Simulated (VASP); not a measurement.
# K3I2Br (P-3m1) in VASP: a series of runs

Runs on K3I2Br. Level: LDA. Tasks: relaxation of the atoms.

All numbers are computed with VASP 6.6.1; they aren't measurements. Logs are shortened: lines on timing, memory, paths and dates and some standing lists are left out, and cuts for length are marked.

## Step 1: The cell of the first run

Symmetry: P-3m1, No. 164, trigonal system. Conventional cell: a = 4.475 Å, b = 4.475 Å, c = 12.493 Å, α = 90.00°, β = 90.00°, γ = 120.00°. Within 4.5 Å of K (site symmetry -3m) lie 6 I at 3.38 Å and 6 K at 4.48 Å. Within 4.2 Å of K (site symmetry 3m) lie 3 Br at 3.19 Å and 3 I at 3.38 Å. Within 4.5 Å of I (site symmetry 3m) lie 6 K at 3.38 Å and 6 I at 4.48 Å. Within 4.2 Å of Br (site symmetry -3m) lie 6 K at 3.19 Å.

## Step 2: Relaxation of the atoms, LDA

File INCAR:

```
ALGO = Normal
EDIFF = 1E-7
EDIFFG = -0.01
ENCUT = 520
GGA = CA
IBRION = 2
ISIF = 2
ISMEAR = 0
LASPH = T
LCHARG = F
LREAL = F
LWAVE = F
NELM = 100
NSW = 50
PREC = Accurate
SIGMA = 0.05
```

File KPOINTS:

```
k-points
0
Gamma
  6 6 2
```

File POSCAR:

```
K3I2Br
1.0
    4.4755000000      0.0000000000      0.0000000000
   -2.2377500000      3.8758966946      0.0000000000
    0.0000000000      0.0000000000     12.4935000000
K I Br
3 2 1
Direct
    0.0000000000      0.0000000000      0.5000000000
    0.3333333333      0.6666666667      0.1500969033
    0.6666666667      0.3333333333      0.8499030967
    0.3333333333      0.6666666667      0.6750221222
    0.6666666667      0.3333333333      0.3249778778
    0.0000000000      0.0000000000      0.0000000000
```

Potentials or basis: VASP PAW LDA potentials, release 64 (K_sv, I, Br).

The run is started by

```
> cat potpaw_LDA.64/K_sv/POTCAR potpaw_LDA.64/I/POTCAR potpaw_LDA.64/Br/POTCAR > POTCAR
> mpirun -np 1 vasp_std > vasp.out
```

OUTCAR:

```text
EDIFF = 1E-7
   EDIFFG = -0.01
   ENCUT = 520
   GGA = CA
   IBRION = 2
   ISIF = 2
   ISMEAR = 0
   LASPH = T
   LREAL = F
   NELM = 100
   NSW = 50
   PREC = Accurate

 ion  position               nearest neighbor table
   1  0.000  0.000  0.500-   4 3.38   5 3.38   4 3.38   5 3.38   5 3.38   4 3.38
   2  0.333  0.667  0.150-   6 3.19   6 3.19   6 3.19   5 3.38   5 3.38   5 3.38
   3  0.667  0.333  0.850-   6 3.19   6 3.19   6 3.19   4 3.38   4 3.38   4 3.38
   4  0.333  0.667  0.675-   3 3.38   3 3.38   3 3.38   1 3.38   1 3.38   1 3.38
   5  0.667  0.333  0.325-   2 3.38   2 3.38   2 3.38   1 3.38   1 3.38   1 3.38
   6  0.000  0.000  0.000-   2 3.19   3 3.19   2 3.19   3 3.19   3 3.19   2 3.19

  LATTYP: Found a hexagonal cell.
 ALAT       =     4.4755000000
 C/A-ratio  =     2.7915316724

  Lattice vectors:

 A1 = (   4.4755000000,   0.0000000000,   0.0000000000)
 A2 = (  -2.2377500000,   3.8758966946,   0.0000000000)
 A3 = (   0.0000000000,   0.0000000000,  12.4935000000)

Analysis of symmetry for initial positions (statically):
=====================================================================
 Subroutine PRICEL returns:
 Original cell was already a primitive cell.

 Routine SETGRP: Setting up the symmetry group for a
 hexagonal supercell.

 Subroutine GETGRP returns: Found 12 space group operations
 (whereof 12 operations were pure point group operations)
 out of a pool of 24 trial point group operations.

The static configuration has the point symmetry D_3d.

Analysis of symmetry for dynamics (positions and initial velocities):
=====================================================================
 Subroutine PRICEL returns:
 Original cell was already a primitive cell.

 Routine SETGRP: Setting up the symmetry group for a
 hexagonal supercell.

 Subroutine GETGRP returns: Found 12 space group operations
 (whereof 12 operations were pure point group operations)
 out of a pool of 24 trial point group operations.

The dynamic configuration has the point symmetry D_3d.

 Subroutine INISYM returns: Found 12 space group operations
 (whereof 12 operations are pure point group operations),
 and found     1 'primitive' translations

----------------------------------------------------------------------------------------

                                     Primitive cell

  volume of cell :     216.7194

  direct lattice vectors                    reciprocal lattice vectors
     4.475500000  0.000000000  0.000000000     0.223438722  0.129002406  0.000000000
    -2.237750000  3.875896695  0.000000000     0.000000000  0.258004813  0.000000000
[... 75 lines left out ...]
   ICHARG =      2    charge: 1-file 2-atom 10-const
   ISPIN  =      1    spin polarized calculation?
   LNONCOLLINEAR =      F non collinear calculations
   LSORBIT =      F    spin-orbit coupling
   LASPH  =      T    aspherical Exc in radial PAW
   ENCUT  =  520.0 eV  38.22 Ry    6.18 a.u.   8.32  8.32 23.23*2*pi/ulx,y,z
   NELM   =    100;   NELMIN=  2; NELMDL= -5     # of ELM steps
   EDIFF  = 0.1E-06   stopping-criterion for ELM
   LREAL  =      F    real-space projection
   EDIFFG = -.1E-01   stopping-criterion for IOM
   NSW    =     50    number of steps for IOM
   IBRION =      2    ionic relax: 0-MD 1-quasi-New 2-CG
   NFREE  =      1    steps in history (QN), initial steepest desc. (CG)
   ISIF   =      2    stress and relaxation
   ISYM   =      2    0-nonsym 1-usesym 2-fastsym
   POTIM  = 0.5000    time-step for ionic-motion
   TEBEG  =    0.0;   TEEND  =   0.0 temperature during run
   PSTRESS=    0.0 pullay stress
   NELECT =      48.0000    total number of electrons
   NUPDOWN=      -1.0000    fix difference up-down
   EMIN   =  10.00;   EMAX   =-10.00  energy-range for DOS
   EFERMI =   0.00;   METHOD = LEGACY
   ISMEAR =     0;   SIGMA  =   0.05  broadening in eV -4-tet -1-fermi 0-gaus
   EFERMI_NEDOS =   21; number of points for ismear=-14 and -15
   IALGO  =     38    algorithm
   IMIX   =      4    mixing-type and parameters
     AMIX     =   0.40;   BMIX     =  1.00
     AMIX_MAG =   1.60;   BMIX_MAG =  1.00
  volume/ion in A,a.u.               =      36.12       243.75
  Fermi-wavevector in a.u.,A,eV,Ry     =   0.990503  1.871780 13.348634  0.981097
  Thomas-Fermi vector in A             =   2.122178
   LORBIT       =      0    0 simple, 1 ext, 2 COOP (PROOUT), +10 PAW based schemes
   GGA     = CA    functional components
   LHFCALC =     F    Hartree Fock is set to
   AEXX    =    0.0000 exact exchange contribution
   IVDW    =     0    specifies the selected vdW correction
   LEPSILON=     F    determine dielectric tensor
   LRPA    =     F    only Hartree local field effects (RPA)
 conjugate gradient relaxation of ions
 non-spin polarized calculation
 Gauss-broadening in eV      SIGMA  =   0.05
  energy-cutoff  :      520.00
  volume of cell :      216.72
 maximum number of plane-waves:      5875
 NGX is ok and might be reduce to    36

--------------------------------------- Ionic step        1  -------------------------------------------

 number of electron      48.0000001 magnetization

 Free energy of the ion-electron system (eV)
  ---------------------------------------------------
  ext. energy  EPLUGINS =         0.00000000
  ---------------------------------------------------
  free energy    TOTEN  =       -19.05701078 eV

  energy without entropy =      -19.05701078  energy(sigma->0) =      -19.05701078

------------------------ aborting loop because EDIFF is reached ----------------------------------------

  FORCE on cell =-STRESS in cart. coord.  units (eV):
  Direction    XX          YY          ZZ          XY          YZ          ZX
  --------------------------------------------------------------------------------------
  -------------------------------------------------------------------------------------
  Total        1.1788064      1.1788064     -0.6416893      0.0000000      0.0000000      0.0000000
  in kB        8.7147555      8.7147555     -4.7439216      0.0000000      0.0000000      0.0000000
  external PRESSURE =       4.2285298 kB  Pullay stress =       0.0000000 kB
[... 227 lines left out ...]
--------------------------------------- Ionic step        7  -------------------------------------------

 number of electron      48.0000000 magnetization

 Free energy of the ion-electron system (eV)
  ---------------------------------------------------
  ext. energy  EPLUGINS =         0.00000000
  ---------------------------------------------------
  free energy    TOTEN  =       -19.05793368 eV

  energy without entropy =      -19.05793368  energy(sigma->0) =      -19.05793368

 E-fermi :   0.4570     XC(G=0):  -8.2478

 val. band max:        0.2270910390   @ k =   0.0000   0.0000   0.0000
 cond. band min:       3.6743449130   @ k =   0.0000   0.0000   0.0000
 fundamental gap:      3.4472538740
 Fermi energy:         0.4569640080

 k-point     1 :       0.0000    0.0000    0.0000
  band No.  band energies     occupation
      1     -28.0399      2.00000
      2     -28.0353      2.00000
      3     -28.0061      2.00000
      4     -13.3933      2.00000
      5     -12.0701      2.00000
      6     -11.7729      2.00000
[... 456 lines left out ...]
  FREE ENERGIE OF THE ION-ELECTRON SYSTEM (eV)
  ---------------------------------------------------
  free  energy   TOTEN  =       -19.0579336829 eV

  energy  without entropy=      -19.0579336829  energy(sigma->0) =      -19.05793368

 reached required accuracy - stopping structural energy minimisation
```

CONTCAR:

```text
K3I2Br
   1.00000000000000
     4.4755000000000003    0.0000000000000000    0.0000000000000000
    -2.2377500000000001    3.8758966946000002    0.0000000000000000
     0.0000000000000000    0.0000000000000000   12.4934999999999992
  K               I               Br
     3     2     1
Direct
     0.0000000000000000    0.0000000000000000    0.5000000000000000
     0.3333333332999970    0.6666666667000030    0.1515944727214224
     0.6666666667000030    0.3333333332999970    0.8484055272785777
     0.3333333332999970    0.6666666667000030    0.6742897540823647
     0.6666666667000030    0.3333333332999970    0.3257102459176354
     0.0000000000000000    0.0000000000000000    0.0000000000000000

  0.00000000E+00  0.00000000E+00  0.00000000E+00
  0.00000000E+00  0.00000000E+00  0.00000000E+00
  0.00000000E+00  0.00000000E+00  0.00000000E+00
  0.00000000E+00  0.00000000E+00  0.00000000E+00
  0.00000000E+00  0.00000000E+00  0.00000000E+00
  0.00000000E+00  0.00000000E+00  0.00000000E+00
```

Wall time 8.2 min (1 thread of Intel Xeon 8481C, shared host); peak memory 0.32 GiB.

What came out:

| Quantity | Value |
| --- | --- |
| Free energy | -19.0579 eV |
| Energy gained by relaxing | 0.2 meV/atom |
| Ionic steps | 7 |
| Pressure after relaxing | 0.4 GPa |
| Band gap on the k mesh | 3.45 eV |

Forces on the atoms (eV/Å):
```
K    0.000  0.000  0.000
K    0.000  0.000  0.000
K    0.000  0.000  0.000
I    0.000  0.000 -0.002
I    0.000  0.000  0.002
Br   0.000  0.000  0.000
```

Step by step:
```tsv
step	energy change (eV)	largest force (eV/Å)	pressure (GPa)
1	0.0000	0.0489	0.42
2	-0.0002	0.0407	0.42
3	-0.0006	0.0171	0.42
4	-0.0004	0.0367	0.43
5	-0.0007	0.0229	0.43
6	-0.0008	0.0177	0.43
7	-0.0009	0.0021	0.43
```

Final structure:
```
K I Br
1.0
     4.47550    0.00000    0.00000
    -2.23775    3.87590    0.00000
     0.00000    0.00000   12.49350
K I Br
3 2 1
Direct
  0.00000 0.00000 0.50000
  0.33333 0.66667 0.15159
  0.66667 0.33333 0.84841
  0.33333 0.66667 0.67429
  0.66667 0.33333 0.32571
  0.00000 0.00000 0.00000
```

Caveat: spin-orbit coupling is left out, which moves the levels of the heavy elements.

## Step 3: Relaxation of the atoms, LDA

This run uses another cell than the first one, of 35.58 Å³/atom.

INCAR: that of step 2 with these lines changed.

```diff
@@ -1,3 +1,3 @@
 ALGO = Normal
-EDIFF = 1E-7
+EDIFF = 1E-6
 EDIFFG = -0.01
@@ -12,3 +12,3 @@
 LWAVE = F
-NELM = 100
+NELM = 80
 NSW = 50
```

KPOINTS is that of step 2.

POSCAR: that of step 2 with these lines changed.

```diff
@@ -2,5 +2,5 @@
 1.0
-    4.4755000000      0.0000000000      0.0000000000
-   -2.2377500000      3.8758966946      0.0000000000
-    0.0000000000      0.0000000000     12.4935000000
+    4.7110565424      0.0000000000      0.0000000000
+   -2.3555282712      4.0798946443      0.0000000000
+    0.0000000000      0.0000000000     11.1053000000
 K I Br
```

Potentials or basis: VASP PAW LDA potentials, release 64 (K_sv, I, Br).

The run is started by

```
> cat potpaw_LDA.64/K_sv/POTCAR potpaw_LDA.64/I/POTCAR potpaw_LDA.64/Br/POTCAR > POTCAR
> mpirun -np 1 vasp_std > vasp.out
```

OUTCAR:

```text
EDIFF = 1E-6
   EDIFFG = -0.01
   ENCUT = 520
   GGA = CA
   IBRION = 2
   ISIF = 2
   ISMEAR = 0
   LASPH = T
   LREAL = F
   NELM = 80
   NSW = 50
   PREC = Accurate

 ion  position               nearest neighbor table
   1  0.000  0.000  0.500-   4 3.34   5 3.34   4 3.34   5 3.34   5 3.34   4 3.34
   2  0.333  0.667  0.150-   6 3.19   6 3.19   6 3.19   5 3.34   5 3.34   5 3.34
   3  0.667  0.333  0.850-   6 3.19   6 3.19   6 3.19   4 3.34   4 3.34   4 3.34
   4  0.333  0.667  0.675-   3 3.34   3 3.34   3 3.34   1 3.34   1 3.34   1 3.34
   5  0.667  0.333  0.325-   2 3.34   2 3.34   2 3.34   1 3.34   1 3.34   1 3.34
   6  0.000  0.000  0.000-   2 3.19   3 3.19   2 3.19   3 3.19   3 3.19   2 3.19

  LATTYP: Found a hexagonal cell.
 ALAT       =     4.7110565424
 C/A-ratio  =     2.3572843799

  Lattice vectors:

 A1 = (   4.7110565424,   0.0000000000,   0.0000000000)
 A2 = (  -2.3555282712,   4.0798946443,   0.0000000000)
 A3 = (   0.0000000000,   0.0000000000,  11.1053000000)

Analysis of symmetry for initial positions (statically):
=====================================================================
 Subroutine PRICEL returns:
 Original cell was already a primitive cell.

 Routine SETGRP: Setting up the symmetry group for a
 hexagonal supercell.

 Subroutine GETGRP returns: Found 12 space group operations
 (whereof 12 operations were pure point group operations)
 out of a pool of 24 trial point group operations.

The static configuration has the point symmetry D_3d.

Analysis of symmetry for dynamics (positions and initial velocities):
=====================================================================
 Subroutine PRICEL returns:
 Original cell was already a primitive cell.

 Routine SETGRP: Setting up the symmetry group for a
 hexagonal supercell.

 Subroutine GETGRP returns: Found 12 space group operations
 (whereof 12 operations were pure point group operations)
 out of a pool of 24 trial point group operations.

The dynamic configuration has the point symmetry D_3d.

 Subroutine INISYM returns: Found 12 space group operations
[... 105 lines left out ...]
   NELECT =      48.0000    total number of electrons
   NUPDOWN=      -1.0000    fix difference up-down
   EMIN   =  10.00;   EMAX   =-10.00  energy-range for DOS
   EFERMI =   0.00;   METHOD = LEGACY
   ISMEAR =     0;   SIGMA  =   0.05  broadening in eV -4-tet -1-fermi 0-gaus
   EFERMI_NEDOS =   21; number of points for ismear=-14 and -15
   IALGO  =     38    algorithm
   IMIX   =      4    mixing-type and parameters
     AMIX     =   0.40;   BMIX     =  1.00
     AMIX_MAG =   1.60;   BMIX_MAG =  1.00
  volume/ion in A,a.u.               =      35.58       240.07
  Fermi-wavevector in a.u.,A,eV,Ry     =   0.995534  1.881286 13.484568  0.991088
  Thomas-Fermi vector in A             =   2.127561
   LORBIT       =      0    0 simple, 1 ext, 2 COOP (PROOUT), +10 PAW based schemes
   GGA     = CA    functional components
   LHFCALC =     F    Hartree Fock is set to
   AEXX    =    0.0000 exact exchange contribution
   IVDW    =     0    specifies the selected vdW correction
   LEPSILON=     F    determine dielectric tensor
   LRPA    =     F    only Hartree local field effects (RPA)
 conjugate gradient relaxation of ions
 non-spin polarized calculation
 Gauss-broadening in eV      SIGMA  =   0.05
  energy-cutoff  :      520.00
  volume of cell :      213.45
 maximum number of plane-waves:      5760
 NGX is ok and might be reduce to    36

--------------------------------------- Ionic step        1  -------------------------------------------

 number of electron      47.9999998 magnetization

 Free energy of the ion-electron system (eV)
  ---------------------------------------------------
  ext. energy  EPLUGINS =         0.00000000
  ---------------------------------------------------
  free energy    TOTEN  =       -19.10696771 eV

  energy without entropy =      -19.10696771  energy(sigma->0) =      -19.10696771

------------------------ aborting loop because EDIFF is reached ----------------------------------------

  FORCE on cell =-STRESS in cart. coord.  units (eV):
  Direction    XX          YY          ZZ          XY          YZ          ZX
  --------------------------------------------------------------------------------------
  -------------------------------------------------------------------------------------
  Total        1.0064871      1.0064871      1.3713498      0.0000000      0.0000000      0.0000000
  in kB        7.5547698      7.5547698     10.2934570      0.0000000      0.0000000      0.0000000
  external PRESSURE =       8.4676656 kB  Pullay stress =       0.0000000 kB
[... 227 lines left out ...]
--------------------------------------- Ionic step        7  -------------------------------------------

 number of electron      47.9999996 magnetization

 Free energy of the ion-electron system (eV)
  ---------------------------------------------------
  ext. energy  EPLUGINS =         0.00000000
  ---------------------------------------------------
  free energy    TOTEN  =       -19.10730136 eV

  energy without entropy =      -19.10730136  energy(sigma->0) =      -19.10730136

 E-fermi :   0.2404     XC(G=0):  -8.3091

 val. band max:       -0.0061623859   @ k =   0.0000   0.0000   0.0000
 cond. band min:       3.9128277366   @ k =   0.0000   0.0000   0.0000
 fundamental gap:      3.9189901225
 Fermi energy:         0.2403915277

 k-point     1 :       0.0000    0.0000    0.0000
  band No.  band energies     occupation
      1     -27.9066      2.00000
      2     -27.8969      2.00000
      3     -27.8443      2.00000
      4     -13.2381      2.00000
      5     -11.9501      2.00000
      6     -11.6944      2.00000
[... 456 lines left out ...]
  FREE ENERGIE OF THE ION-ELECTRON SYSTEM (eV)
  ---------------------------------------------------
  free  energy   TOTEN  =       -19.1073013585 eV

  energy  without entropy=      -19.1073013585  energy(sigma->0) =      -19.10730136

 reached required accuracy - stopping structural energy minimisation
```

Run time: 7.3 min. Hardware: 1 thread of Intel Xeon (Emerald Rapids), shared host; peak memory 0.3 GiB.

Results:

| Quantity | Value |
| --- | --- |
| Free energy | -19.1073 eV |
| Energy gained by relaxing | 0.1 meV/atom |
| Ionic steps | 7 |
| Pressure after relaxing | 0.8 GPa |
| Band gap on the k mesh | 3.92 eV |

Step by step:
| step | energy change (eV) | largest force (eV/Å) | pressure (GPa) |
| --- | --- | --- | --- |
| 1 | 0.0000 | 0.0276 | 0.85 |
| 2 | -0.0001 | 0.0236 | 0.85 |
| 3 | -0.0002 | 0.0120 | 0.85 |
| 4 | -0.0002 | 0.0185 | 0.84 |
| 5 | -0.0003 | 0.0138 | 0.84 |
| 6 | -0.0003 | 0.0104 | 0.84 |
| 7 | -0.0003 | 0.0019 | 0.84 |

Final structure:
```
K I Br
1.0
     4.71106    0.00000    0.00000
    -2.35553    4.07989    0.00000
     0.00000    0.00000   11.10530
K I Br
3 2 1
Direct
  0.00000 0.00000 0.50000
  0.33333 0.66667 0.14902
  0.66667 0.33333 0.85098
  0.33333 0.66667 0.67550
  0.66667 0.33333 0.32450
  0.00000 0.00000 0.00000
```

Caveat: spin-orbit coupling is left out, which moves the levels of the heavy elements.
